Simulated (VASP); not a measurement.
# MgO (R-3m) in VASP: single point with PBE

Aim: the single point of MgO with PBE.

All numbers are computed with VASP 6.6.1; they aren't measurements. Logs are shortened: lines on timing, memory, paths and dates and some standing lists are left out, and cuts for length are marked.

### 1 The cell of the first run

The structure is trigonal, space group R-3m (No. 166). Conventional cell: a = 3.521 Å, b = 3.521 Å, c = 38.154 Å, α = 90.00°, β = 90.00°, γ = 120.00°. Mg (site symmetry 3m) has 4 O at 2.03 to 2.12 Å and 1 Mg at 2.12 Å within 2.7 Å. Within 2.7 Å of Mg (site symmetry 3m) lie 5 O at 2.03 to 2.12 Å. Mg (site symmetry 3m) has 5 O at 2.03 to 2.12 Å within 2.7 Å. Within 2.7 Å of O (site symmetry 3m) lie 4 Mg at 2.03 to 2.12 Å. O (site symmetry 3m) has 5 Mg at 2.03 to 2.12 Å within 2.7 Å. O (site symmetry 3m) has 5 Mg at 2.03 to 2.12 Å within 2.7 Å.

### 2 Single point, PBE (the part above a cut slid along it)

Contents of INCAR:

```
  ALGO = Normal
  EDIFF = 1E-7
  ENCUT = 520
  GGA = PE
  ISIF = 2
  ISMEAR = 0
  ISYM = 0
  LASPH = T
  LCHARG = F
  LREAL = F
  LWAVE = F
  NBANDS = 36
  NELM = 80
  PREC = Accurate
  SIGMA = 0.05
```

Contents of KPOINTS:

```
k-points
0
Gamma
  7 7 2
```

Contents of POSCAR:

```
MgO
1.0
   -3.5213164963      0.0000000000      0.0000000000
   -1.7606582481     -3.0495495406      0.0000000000
   -3.5213164963     -2.0330330271     12.7181472718
Mg O
6 6
Direct
    0.6111000000      0.6111000000      0.0833500000
    0.3888777778      0.3888777778      0.4166833333
    0.1666555556      0.1666555556      0.7500166667
   -0.2777888889     -0.2777888889      0.9166833333
    0.1666555556      0.1666555556      0.2500166667
   -0.0555666667     -0.0555666667      0.5833500000
    0.0555444444      0.0555444444      0.9166833333
    0.4999888889      0.4999888889      0.2500166667
    0.2777666667      0.2777666667      0.5833500000
    0.2777666667      0.2777666667      0.0833500000
    0.0555444444      0.0555444444      0.4166833333
   -0.1666777778     -0.1666777778      0.7500166667
```

Potentials or basis: VASP PAW PBE potentials, release 64 (Mg, O).

Started as:

```bash
cat potpaw_PBE.64/Mg/POTCAR potpaw_PBE.64/O/POTCAR > POTCAR
mpirun -np 1 vasp_std > vasp.out
```

OUTCAR:

```text
EDIFF = 1E-7
   ENCUT = 520
   GGA = PE
   ISIF = 2
   ISMEAR = 0
   ISYM = 0
   LASPH = T
   LREAL = F
   NELM = 80
   PREC = Accurate

 ion  position               nearest neighbor table
   1  0.611  0.611  0.083-  10 2.03  10 2.03  10 2.03   8 2.12   4 2.12   5 2.94   5 2.94   5 2.94

   2  0.389  0.389  0.417-  11 2.03  11 2.03  11 2.03   8 2.12   9 2.12   5 2.94   5 2.94   5 2.94
                             6 2.94   6 2.94   6 2.94
   3  0.167  0.167  0.750-  12 2.03  12 2.03  12 2.03   7 2.12   9 2.12   4 2.94   4 2.94   4 2.94
                             6 2.94   6 2.94   6 2.94
   4  0.722  0.722  0.917-   7 2.03   7 2.03   7 2.03  12 2.12   1 2.12   3 2.94   3 2.94   3 2.94

   5  0.167  0.167  0.250-   8 2.03   8 2.03   8 2.03  11 2.12  10 2.12   2 2.94   2 2.94   2 2.94
                             1 2.94   1 2.94   1 2.94
   6  0.944  0.944  0.583-   9 2.03   9 2.03   9 2.03  12 2.12  11 2.12   3 2.94   3 2.94   2 2.94
                             2 2.94   2 2.94   3 2.94
   7  0.056  0.056  0.917-   4 2.03   4 2.03   4 2.03   3 2.12
   8  0.500  0.500  0.250-   5 2.03   5 2.03   5 2.03   2 2.12   1 2.12
   9  0.278  0.278  0.583-   6 2.03   6 2.03   6 2.03   3 2.12   2 2.12
  10  0.278  0.278  0.083-   1 2.03   1 2.03   1 2.03   5 2.12
  11  0.056  0.056  0.417-   2 2.03   2 2.03   2 2.03   5 2.12   6 2.12
  12  0.833  0.833  0.750-   3 2.03   3 2.03   3 2.03   4 2.12   6 2.12

IMPORTANT INFORMATION: All symmetrisations will be switched off!
NOSYMM: (Re-)initialisation of all symmetry stuff for point group C_1.

----------------------------------------------------------------------------------------

                                     Primitive cell

  volume of cell :     136.5729

  direct lattice vectors                    reciprocal lattice vectors
    -3.521316496  0.000000000  0.000000000    -0.283984697  0.163958642 -0.052418536
    -1.760658248 -3.049549541  0.000000000     0.000000000 -0.327917283 -0.052418536
    -3.521316496 -2.033033027 12.718147272     0.000000000  0.000000000  0.078627805

  length of vectors
     3.521316496  3.521316496 13.352309283     0.332080483  0.332080483  0.078627805

  position of ions in fractional coordinates (direct lattice)
     0.611100000  0.611100000  0.083350000
     0.388877778  0.388877778  0.416683333
     0.166655556  0.166655556  0.750016667
     0.722211111  0.722211111  0.916683333
     0.166655556  0.166655556  0.250016667
     0.944433333  0.944433333  0.583350000
     0.055544444  0.055544444  0.916683333
     0.499988889  0.499988889  0.250016667
     0.277766667  0.277766667  0.583350000
     0.277766667  0.277766667  0.083350000
     0.055544444  0.055544444  0.416683333
     0.833322222  0.833322222  0.750016667

  ion indices of the primitive-cell ions
   primitive index   ion index
                 1           1
                 2           2
                 3           3
                 4           4
                 5           5
                 6           6
                 7           7
                 8           8
                 9           9
                10          10
                11          11
                12          12

----------------------------------------------------------------------------------------

 KPOINTS: k-points

Automatic generation of k-mesh.
 Grid dimensions read from file:
 generate k-points for:    7    7    2

 Generating k-lattice:

  Cartesian coordinates                     Fractional coordinates (reciprocal lattice)
    -0.040569242  0.023422663 -0.007488362     0.142857143  0.000000000  0.000000000
     0.000000000 -0.046845326 -0.007488362     0.000000000  0.142857143  0.000000000
     0.000000000  0.000000000  0.039313902     0.000000000  0.000000000  0.500000000

  Length of vectors
     0.047440069  0.047440069  0.039313902

[... 11 lines left out ...]
|                                                                             |
|     Your reciprocal lattice and k-lattice belong to different lattice       |
|     classes:                                                                |
|                                                                             |
|        The reciprocal lattice is rhombohedral (trigonal),                   |
|        whereas your k-lattice is base-centered monoclinic.                  |
|                                                                             |
|     Results are often still useful ...                                      |
|                                                                             |
 -----------------------------------------------------------------------------

 WARNING: IBZKPT: internal override: KBLOWUP is changed to .FALSE.
      ... skipping the blow-up phase ...

 Subroutine IBZKPT returns following result:
 ===========================================

 Found     50 irreducible k-points:

 Following reciprocal coordinates:
            Coordinates               Weight
  0.000000  0.000000  0.000000      1.000000
  0.142857  0.000000  0.000000      2.000000
  0.285714  0.000000 -0.000000      2.000000
  0.428571  0.000000  0.000000      2.000000
  0.000000  0.142857 -0.000000      2.000000
  0.142857  0.142857  0.000000      2.000000
[... 16 lines left out ...]
 -0.428571  0.428571  0.000000      2.000000
 -0.285714  0.428571 -0.000000      2.000000
 [... further k-points ...]
   k-points           NKPTS =     50   k-points in BZ     NKDIM =     50   number of bands    NBANDS=     36
   number of dos      NEDOS =    301   number of ions     NIONS =     12
   total plane-waves  NPLWV =  78400
   dimension x,y,z NGX =    28 NGY =   28 NGZ =  100
   dimension x,y,z NGXF=    56 NGYF=   56 NGZF=  200
   ions per type =               6   6
   NGX,Y,Z   is equivalent  to a cutoff of  13.22, 13.22, 12.45 a.u.
   NGXF,Y,Z  is equivalent  to a cutoff of  26.44, 26.44, 24.90 a.u.
 SYSTEM =  unknown system
   PREC   = accura    normal or accurate (medium, high low for compatibility)
   ISTART =      0    job   : 0-new  1-cont  2-samecut
   ICHARG =      2    charge: 1-file 2-atom 10-const
   ISPIN  =      1    spin polarized calculation?
   LNONCOLLINEAR =      F non collinear calculations
   LSORBIT =      F    spin-orbit coupling
   LASPH  =      T    aspherical Exc in radial PAW
   ENCUT  =  520.0 eV  38.22 Ry    6.18 a.u.   6.55  6.55 24.83*2*pi/ulx,y,z
   NELM   =     80;   NELMIN=  2; NELMDL= -5     # of ELM steps
   EDIFF  = 0.1E-06   stopping-criterion for ELM
   LREAL  =      F    real-space projection
   EDIFFG = 0.1E-05   stopping-criterion for IOM
   NSW    =      0    number of steps for IOM
   IBRION =     -1    ionic relax: 0-MD 1-quasi-New 2-CG
   NFREE  =      0    steps in history (QN), initial steepest desc. (CG)
   ISIF   =      2    stress and relaxation
   ISYM   =      0    0-nonsym 1-usesym 2-fastsym
   POTIM  = 0.5000    time-step for ionic-motion
   TEBEG  =    0.0;   TEEND  =   0.0 temperature during run
   PSTRESS=    0.0 pullay stress
   NELECT =      48.0000    total number of electrons
   NUPDOWN=      -1.0000    fix difference up-down
   EMIN   =  10.00;   EMAX   =-10.00  energy-range for DOS
   EFERMI =   0.00;   METHOD = LEGACY
   ISMEAR =     0;   SIGMA  =   0.05  broadening in eV -4-tet -1-fermi 0-gaus
   EFERMI_NEDOS =   21; number of points for ismear=-14 and -15
   IALGO  =     38    algorithm
   IMIX   =      4    mixing-type and parameters
     AMIX     =   0.40;   BMIX     =  1.00
     AMIX_MAG =   1.60;   BMIX_MAG =  1.00
  volume/ion in A,a.u.               =      11.38        76.80
  Fermi-wavevector in a.u.,A,eV,Ry     =   1.155315  2.183229 18.160411  1.334753
  Thomas-Fermi vector in A             =   2.291944
   LORBIT       =      0    0 simple, 1 ext, 2 COOP (PROOUT), +10 PAW based schemes
   GGA     = PE    functional components
   LHFCALC =     F    Hartree Fock is set to
   AEXX    =    0.0000 exact exchange contribution
   IVDW    =     0    specifies the selected vdW correction
   LEPSILON=     F    determine dielectric tensor
   LRPA    =     F    only Hartree local field effects (RPA)
 non-spin polarized calculation
 Gauss-broadening in eV      SIGMA  =   0.05
  energy-cutoff  :      520.00
  volume of cell :      136.57
 maximum number of plane-waves:      3732
 NGX is ok and might be reduce to    28

 number of electron      47.9999997 magnetization

 Free energy of the ion-electron system (eV)
  ---------------------------------------------------
  ext. energy  EPLUGINS =         0.00000000
  ---------------------------------------------------
  free energy    TOTEN  =       -67.94384446 eV

  energy without entropy =      -67.94384446  energy(sigma->0) =      -67.94384446

 E-fermi :   2.2687     XC(G=0):  -9.9553

 val. band max:        2.0296749671   @ k =   0.0000   0.0000   0.0000
 cond. band min:       4.7774098975   @ k =   0.0000   0.0000   0.0000
 fundamental gap:      2.7477349304
 Fermi energy:         2.2686743412

 k-point     1 :       0.0000    0.0000    0.0000
  band No.  band energies     occupation
      1     -14.9003      2.00000
      2     -14.6083      2.00000
      3     -14.5128      2.00000
      4     -13.9213      2.00000
      5     -13.8970      2.00000
      6     -13.5462      2.00000
[... 925 lines left out ...]
     35      12.9564      0.00000
     36      13.0061      0.00000

 [... further k-points ...]

------------------------ aborting loop because EDIFF is reached ----------------------------------------

  FORCE on cell =-STRESS in cart. coord.  units (eV):
  Direction    XX          YY          ZZ          XY          YZ          ZX
  --------------------------------------------------------------------------------------
  -------------------------------------------------------------------------------------
  Total       -4.5924537     -4.5923711      9.8040062     -0.0000720     -0.0001478     -0.0002563
  in kB      -53.8754324    -53.8744624    115.0136952     -0.0008446     -0.0017344     -0.0030066
  external PRESSURE =       2.4212668 kB  Pullay stress =       0.0000000 kB

 VOLUME and BASIS-vectors are now :
 -----------------------------------------------------------------------------
  energy-cutoff  :      520.00
  volume of cell :      136.57
      direct lattice vectors                 reciprocal lattice vectors
    -3.521316496  0.000000000  0.000000000    -0.283984697  0.163958642 -0.052418536
    -1.760658248 -3.049549541  0.000000000     0.000000000 -0.327917283 -0.052418536
    -3.521316496 -2.033033027 12.718147272     0.000000000  0.000000000  0.078627805

 POSITION                                       TOTAL-FORCE (eV/Angst)
 -----------------------------------------------------------------------------------
     -3.52132     -2.03303      1.06006         0.000020      0.000011      4.776671
     -3.52132     -2.03303      5.29944         0.000021      0.000012      0.001384
     -3.52132     -2.03303      9.53882         0.000022      0.000013     -0.025231
     -7.04263     -4.06607     11.65851         0.000021      0.000012     -4.776667
     -1.76066     -1.01652      3.17975         0.000019      0.000011      0.025232
     -7.04263     -4.06607      7.41913         0.000011      0.000007     -0.001382
     -3.52132     -2.03303     11.65851         0.000010      0.000006     -0.060344
     -3.52132     -2.03303      3.17975         0.000040      0.000024     -0.010328
     -3.52132     -2.03303      7.41913        -0.000012     -0.000006     -0.001787
     -1.76066     -1.01652      1.06006         0.000004      0.000002      0.060318
     -1.76066     -1.01652      5.29944        -0.000005     -0.000003      0.001777
     -7.04263     -4.06607      9.53882        -0.000152     -0.000088      0.010357
 -----------------------------------------------------------------------------------
    total drift:                               -0.000223     -0.000129     -0.000038

  FREE ENERGIE OF THE ION-ELECTRON SYSTEM (eV)
  ---------------------------------------------------
  free  energy   TOTEN  =       -67.9438444559 eV

  energy  without entropy=      -67.9438444559  energy(sigma->0) =      -67.94384446
```

Wall time 3 min (1 thread of AMD EPYC 9R45 (Zen 5), shared host); peak memory 0.34 GiB.

Results:

```
Free energy            : -67.9438 eV
Pressure               : 0.2 GPa
Largest force          : 4.777 eV/Å
Band gap on the k mesh : 2.75 eV
```

Forces on the atoms (eV/Å):
```
Mg   0.000  0.000  4.777
Mg   0.000  0.000  0.001
Mg   0.000  0.000 -0.025
Mg   0.000  0.000 -4.777
Mg   0.000  0.000  0.025
Mg   0.000  0.000 -0.001
O    0.000  0.000 -0.060
O    0.000  0.000 -0.010
O    0.000  0.000 -0.002
O    0.000  0.000  0.060
O    0.000  0.000  0.002
O    0.000  0.000  0.010
```

Caveat: the cell differs from its parent crystal (the part above a cut slid along it); the stress differs along the axes, from -5 to 12 GPa; forces of over 1 eV/Å act on the atoms, so gaps and moduli don't describe the material at rest. A k mesh can miss the band edges.
